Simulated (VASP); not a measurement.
**YPd3: single point with LDA**

YPd3:

```
Y Pd
1.0
     4.06121    0.00000    0.00000
     0.00000    4.06121    0.00000
     0.00000    0.00000    4.06121
Y Pd
1 3
Cartesian
  4.0330 4.0204 3.9575
  4.0511 1.8721 1.9974
  2.1052 3.9132 2.1230
  2.0156 2.1527 0.0030
```

```json
{
  "Program": "VASP 6.6.1",
  "Task": "single point",
  "Functional": "LDA",
  "Potentials or basis": "VASP PAW LDA potentials, release 64 (Y_sv, Pd)",
  "Cutoff": "520 eV",
  "k mesh": "4 × 4 × 4",
  "Occupations": "fermi-dirac, width 0.02 eV",
  "Spin": "no spin polarisation"
}
```

```yaml
Pressure: -1.6 GPa
Largest_force: 1.509 eV/Å
```

Forces on the atoms (eV/Å):
```
Y    0.455  0.190  0.937
Pd   0.207  0.569 -0.117
Pd  -0.635  0.713 -1.150
Pd  -0.027 -1.472  0.331
```

Stress tensor (GPa, compression positive):
```
-2.52  0.46  0.61
 0.46 -1.54 -2.01
 0.61 -2.01 -0.60
```

Levels at points of the mesh, in eV from the Fermi level:
```csv
k point,band 18,band 19,band 20,band 21,band 22,band 23,band 24,band 25
"(0.00, 0.00, 0.00)",-0.57,-0.45,-0.42,2.63,3.24,3.28,3.44,3.99
"(0.50, 0.00, 0.00)",-1.99,-1.75,-1.21,-0.52,2.00,2.12,2.57,4.14
"(0.00, 0.50, 0.00)",-2.00,-1.59,-1.18,-0.48,1.83,1.93,2.50,4.17
"(0.00, 0.00, 0.50)",-1.83,-1.58,-1.25,-0.45,1.84,1.98,2.52,4.15
"(0.50, 0.50, 0.00)",-2.13,-1.98,-1.51,-1.05,1.62,1.69,2.78,2.81
"(0.00, 0.50, 0.50)",-2.13,-2.02,-1.59,-1.01,1.56,1.64,2.80,2.82
"(0.50, 0.00, 0.50)",-2.20,-2.14,-1.54,-0.99,1.59,1.62,2.80,2.85
"(0.50, 0.50, 0.50)",-0.82,-0.77,0.40,1.47,1.51,1.61,2.32,2.41
```

Run time: 82 s on 1 thread of AMD EPYC 7R13, on a shared host, peak memory 0.17 GiB.

Caveat: the k points lie up to 0.39 Å⁻¹ apart; forces of over 1 eV/Å act on the atoms, so gaps and moduli don't describe the material at rest.
